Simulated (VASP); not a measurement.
# Co3O4 (Fd-3m) in VASP: further runs, part 2 of 2

VASP 6.6.1. The steps go on from the part before.

## Step 4: Relaxation of the atoms, PBEsol, collinear spin (8.82 Å³/atom)

This run uses another cell than the first one, of 8.82 Å³/atom.

INCAR reads:

```
PREC = Accurate
ENCUT = 520
EDIFF = 1E-7
ISMEAR = 0
SIGMA = 0.01
LREAL = F
LASPH = T
NELM = 150
ALGO = Normal
ISIF = 2
LWAVE = F
LCHARG = F
ISPIN = 2
MAGMOM = 0.13 0.13 0.13 0.13 2.31 2.31 0 0 0 0 0 0 0 0
LORBIT = 11
LMAXMIX = 4
GGA = PS
IBRION = 2
NSW = 50
EDIFFG = -0.01
KPAR = 8
```

KPOINTS reads:

```
regular mesh
0
Gamma
  8 8 8
```

POSCAR reads:

```
Co3O4
1.0
    0.0000000000      3.9516906279      3.9516906279
    3.9516906279      0.0000000000      3.9516906279
    3.9516906279      3.9516906279      0.0000000000
Co O
6 8
Direct
    0.6250000000      0.6250000000      0.6250000000
    0.1250000000      0.6250000000      0.6250000000
    0.6250000000      0.6250000000      0.1250000000
    0.6250000000      0.1250000000      0.6250000000
    0.0000000000      0.0000000000      0.0000000000
    0.2500000000      0.2500000000      0.2500000000
    0.3874508323      0.3874508323      0.3874508323
    0.4123524968      0.8625491677      0.8625491677
    0.3874508323      0.3874508323      0.8376475032
    0.8625491677      0.4123524968      0.8625491677
    0.8376475032      0.3874508323      0.3874508323
    0.8625491677      0.8625491677      0.8625491677
    0.3874508323      0.8376475032      0.3874508323
    0.8625491677      0.8625491677      0.4123524968
```

The run is started by

```bash
cat potpaw_PBE.64/Co/POTCAR potpaw_PBE.64/O/POTCAR > POTCAR
mpirun -np 8 vasp_std > vasp.out
```

Run time: 3.9 min. Hardware: 8 MPI ranks of AMD EPYC 9R14 (Zen 4), shared host; peak memory 0.53 GiB.

The run converged. Its results:

```yaml
Free_energy: -102.9579 eV
Energy_gained_by_relaxing: 0.4 meV/atom
Ionic_steps: 3
Pressure_after_relaxing: 7.5 GPa
Band_gap_on_the_k_mesh: 0.09 eV (least direct gap 0.23 eV)
Net_moment: 6.00 μB per cell
Site_moments: Co +0.15, +2.25 (each value once); O +0.08 μB
Valence_electrons_inside_the_program's_atomic_spheres: Co 8.54, 8.19 (each value once); O 5.01
```

Step by step:
| step | energy change (eV) | largest force (eV/Å) | pressure (GPa) |
| --- | --- | --- | --- |
| 1 | 0.0000 | 0.1949 | 7.97 |
| 2 | -0.0053 | 0.0537 | 7.43 |
| 3 | -0.0057 | 0.0001 | 7.54 |

Final structure:
```cif
data_structure
_symmetry_space_group_name_H-M 'P 1'
_symmetry_Int_Tables_number 1
_cell_length_a 5.5885
_cell_length_b 5.5885
_cell_length_c 5.5885
_cell_angle_alpha 60.000
_cell_angle_beta 60.000
_cell_angle_gamma 60.000
_cell_volume 123.42
loop_
_atom_site_label
_atom_site_type_symbol
_atom_site_fract_x
_atom_site_fract_y
_atom_site_fract_z
_atom_site_occupancy
Co1 Co 0.62500 0.62500 0.62500 1
Co2 Co 0.12500 0.62500 0.62500 1
Co3 Co 0.62500 0.62500 0.12500 1
Co4 Co 0.62500 0.12500 0.62500 1
Co5 Co 0.00000 0.00000 0.00000 1
Co6 Co 0.25000 0.25000 0.25000 1
O1 O 0.38691 0.38691 0.38691 1
O2 O 0.41074 0.86309 0.86309 1
O3 O 0.38691 0.38691 0.83926 1
O4 O 0.86309 0.41074 0.86309 1
O5 O 0.83926 0.38691 0.38691 1
O6 O 0.86309 0.86309 0.86309 1
O7 O 0.38691 0.83926 0.38691 1
O8 O 0.86309 0.86309 0.41074 1
```

Levels at points of the mesh, in eV from the valence-band top:
Spin up:
```csv
k point,band 51,band 52,band 53,band 54,band 55,band 56,band 57,band 58
"(0.00, 0.00, 0.00)",-0.67,-0.61,-0.61,-0.61,1.73,1.73,1.73,1.75
"(0.50, 0.00, 0.00)",-0.59,-0.45,-0.45,-0.27,1.24,1.40,1.40,1.43
"(0.50, 0.50, 0.00)",-0.29,-0.29,-0.17,-0.17,0.77,0.77,1.07,1.07
```
Spin down:
| k point | band 44 | band 45 | band 46 | band 47 | band 48 | band 49 | band 50 | band 51 | band 52 | band 53 |
| --- | --- | --- | --- | --- | --- | --- | --- | --- | --- | --- |
| (0.00, 0.00, 0.00) | -0.45 | -0.45 | -0.45 | -0.27 | -0.27 | 0.09 | 0.09 | 0.09 | 1.52 | 1.53 |
| (0.50, 0.00, 0.00) | -0.47 | -0.47 | -0.37 | -0.15 | -0.15 | 0.62 | 0.62 | 0.82 | 0.82 | 0.95 |
| (0.50, 0.50, 0.00) | -0.49 | -0.34 | -0.34 | -0.12 | -0.12 | 0.36 | 0.36 | 0.40 | 0.40 | 0.79 |

Caveat: the PAW data sets were made with another functional, which shifts forces and pressure a little. A k mesh can miss the band edges.

## Step 5: Single point, PBEsol, collinear spin (10.00 Å³/atom)

This run uses another cell than the first one, of 10.00 Å³/atom.

INCAR reads:

```
SYSTEM = Co3O4
  PREC = Accurate
  ENCUT = 520
  EDIFF = 1E-6
  ISMEAR = 0
  SIGMA = 0.01
  LREAL = .FALSE.
  LASPH = .TRUE.
  NELM = 150
  ALGO = Normal
  ISIF = 2
  LWAVE = .FALSE.
  LCHARG = .FALSE.
  ISPIN = 2
  MAGMOM = 0.13 0.13 0.13 0.13 2.31 2.31 0 0 0 0 0 0 0 0
  LORBIT = 11
  LMAXMIX = 4
  GGA = PS
  NBANDS = 68
```

KPOINTS reads:

```
regular mesh
0
G
  8 8 8
  0 0 0
```

POSCAR reads:

```
Co3O4
1.0
    0.0000000000      4.1208795497      4.1208795497
    4.1208795497      0.0000000000      4.1208795497
    4.1208795497      4.1208795497      0.0000000000
Co O
6 8
Direct
    0.6250000000      0.6250000000      0.6250000000
    0.1250000000      0.6250000000      0.6250000000
    0.6250000000      0.6250000000      0.1250000000
    0.6250000000      0.1250000000      0.6250000000
    0.0000000000      0.0000000000      0.0000000000
    0.2500000000      0.2500000000      0.2500000000
    0.3890715908      0.3890715908      0.3890715908
    0.4172147724      0.8609284092      0.8609284092
    0.3890715908      0.3890715908      0.8327852276
    0.8609284092      0.4172147724      0.8609284092
    0.8327852276      0.3890715908      0.3890715908
    0.8609284092      0.8609284092      0.8609284092
    0.3890715908      0.8327852276      0.3890715908
    0.8609284092      0.8609284092      0.4172147724
```

The run is started by

```bash
cat potpaw_PBE.64/Co/POTCAR potpaw_PBE.64/O/POTCAR > POTCAR
mpirun -np 1 vasp_std > vasp.out
```

Run time: 26 min. Hardware: 1 thread of AMD EPYC (Zen 3), shared host; peak memory 0.61 GiB.

Results (log left out):

* Free energy: -102.2600 eV
* Pressure: -18.3 GPa
* Largest force: 0.020 eV/Å
* Band gap on the k mesh: 0.17 eV (least direct gap 0.29 eV)
* Net moment: 6.00 μB per cell
* Site moments: Co +0.11, +2.36 (each value once); O +0.07 μB
* Valence electrons inside the program's atomic spheres: Co 8.24, 7.86 (each value once); O 4.94

Forces on the atoms (eV/Å):
```
Co   0.000  0.000  0.000
Co   0.000  0.000  0.000
Co   0.000  0.000  0.000
Co   0.000  0.000  0.000
Co   0.000  0.000  0.000
Co   0.000  0.000  0.000
O   -0.012 -0.012 -0.012
O    0.012 -0.012 -0.012
O    0.012  0.012 -0.012
O   -0.012  0.012 -0.012
O   -0.012  0.012  0.012
O    0.012  0.012  0.012
O    0.012 -0.012  0.012
O   -0.012 -0.012  0.012
```

Levels at points of the mesh, in eV from the valence-band top:
Spin up:
| k point | band 50 | band 51 | band 52 | band 53 | band 54 | band 55 | band 56 | band 57 | band 58 | band 59 |
| --- | --- | --- | --- | --- | --- | --- | --- | --- | --- | --- |
| (0.00, 0.00, 0.00) | -0.67 | -0.67 | -0.50 | -0.50 | -0.50 | 1.43 | 1.43 | 1.43 | 1.61 | 1.61 |
| (0.50, 0.00, 0.00) | -0.49 | -0.48 | -0.41 | -0.41 | -0.30 | 1.00 | 1.23 | 1.23 | 1.23 | 1.23 |
| (0.50, 0.50, 0.00) | -0.44 | -0.29 | -0.29 | -0.15 | -0.15 | 0.61 | 0.61 | 0.97 | 0.97 | 1.39 |
Spin down:
```
           k point  band 44  band 45  band 46  band 47  band 48  band 49  band 50  band 51  band 52  band 53
(0.00, 0.00, 0.00)    -0.39    -0.39    -0.39    -0.20    -0.20     0.17     0.17     0.17     1.39     1.39
(0.50, 0.00, 0.00)    -0.38    -0.38    -0.26    -0.09    -0.09     0.62     0.62     0.79     0.79     0.87
(0.50, 0.50, 0.00)    -0.36    -0.25    -0.25    -0.08    -0.08     0.31     0.31     0.50     0.50     0.71
```

Caveat: the cell stands under tension; the PAW data sets were made with another functional, which shifts forces and pressure a little.

## Step 6: The runs side by side

| task | cell | gap on the mesh (eV) | pressure (GPa) | moment (μB) | largest force (eV/Å) |
| --- | --- | --- | --- | --- | --- |
| single point | a = 5.646 Å, angles 60.0°, 14 atoms, atomic positions A | 0.12 | -0.2 | 6.00 | 0.03 |
| relaxation of the atoms | atoms relaxed from a = 5.530 Å, angles 60.0°, 14 atoms, atomic positions B | 0.07 | 16.8 | 6.00 | - |
| relaxation of the atoms | atoms relaxed from a = 5.589 Å, angles 60.0°, 14 atoms, atomic positions A | 0.09 | 7.5 | 6.00 | - |
| single point | a = 5.828 Å, angles 60.0°, 14 atoms, atomic positions C | 0.17 | -18.3 | 6.00 | 0.02 |

Alike in all rows: level PBEsol; potentials or basis VASP PAW PBE potentials, release 64 (Co, O); spin collinear; k mesh 8 × 8 × 8; cutoff (eV) 520; smearing gaussian 0.01 eV.

Caveats: the PAW data sets were made with another functional, which shifts forces and pressure a little; the cell stands under tension (at least some runs).

Total energies depend on the potentials used, so only differences within one code and one set of settings carry meaning.
